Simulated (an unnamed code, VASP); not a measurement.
SnSe in VASP and in the unnamed code

```
Sn Se
1.0
     0.00000    3.07207    2.88960
     3.07207    0.00000    2.88960
     3.07207    3.07207    0.00000
Sn Se
1 1
Direct
  0.00000 0.00000 0.00000
  0.50000 0.50000 0.50000
```

Change from the starting cell: z stretched by -4 % at fixed volume.

Alike in both runs: task electric field gradients; functional PBE; k mesh 7 × 7 × 7; occupations fermi-dirac, width 0.01 eV; no spin polarisation.

```csv
,VASP,unnamed code
version,VASP 6.6.1,unnamed code
potentials or method,"VASP PAW PBE potentials, release 64 (Sn_d, Se)","PAW with the unnamed code's default frozen-core files, scalar-relativistic"
plane-wave cutoff (eV),400,420
valence electrons in the cell,20,30
```

|  | VASP | unnamed code | unnamed code less VASP |
| --- | --- | --- | --- |
| gap on the k mesh at the Fermi level (eV) | 0.58 | 0.58 | +0.002 |
| pressure (GPa) | 1.5 | 1.5 | +0.02 |
| traceless stress, the component that is largest in VASP (GPa) | 5.49 | 5.48 | -0.018 |
| size of Vzz on the site where it differs most (V/Å²) | 86.5 | 87.9 | +1.41 |

VASP's potentials hold 20 valence electrons a cell and the unnamed code's 30, so a difference there can come from the potentials and not from the codes.
